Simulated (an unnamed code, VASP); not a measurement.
## Al2C in VASP and in the unnamed code

```
Al C
1.0
     4.35041    0.00000    0.00000
    -2.17520    3.76756    0.00000
     0.00000    0.00000    2.64165
Al C
2 1
Direct
  0.33333 0.66667 0.50000
  0.66667 0.33333 0.50000
  0.00000 0.00000 0.00000
```

Alike in both runs: functional PBE; k mesh 12 × 12 × 16; occupations gaussian, width 0.1 eV; no spin polarisation.

The unnamed code relaxed the structure, and its values are those at the end. VASP's run is a single point on that final structure, the one shown.

```csv
,VASP,unnamed code
version,VASP 6.6.1,unnamed code
potentials or method,"VASP PAW PBE potentials, release 64 (Al, C)","scalar-relativistic, plane waves, PAW"
plane-wave cutoff (eV),600,420
valence electrons in the cell,10,10
```

```tsv
	VASP	unnamed code	unnamed code less VASP
gap on the k mesh at the Fermi level (eV)	none	none	-
pressure (GPa)	0.0	0.0	+0.04
```

A gap of «none» marks a metal or a gap that the smearing closes.

Time and hardware:

- unnamed code: 80 s of wall time on 1 thread of an Arm Neoverse N1, started by `dft run input.yaml --threads 1 --pin off --max-ram 2560MiB --backend cpu --events-out ev --progress --plain --runs-dir out`.

Each run was timed once on a shared host, so it is rough. The unnamed code's time covers its whole relaxation, of 9 steps. The unnamed code was a development build.
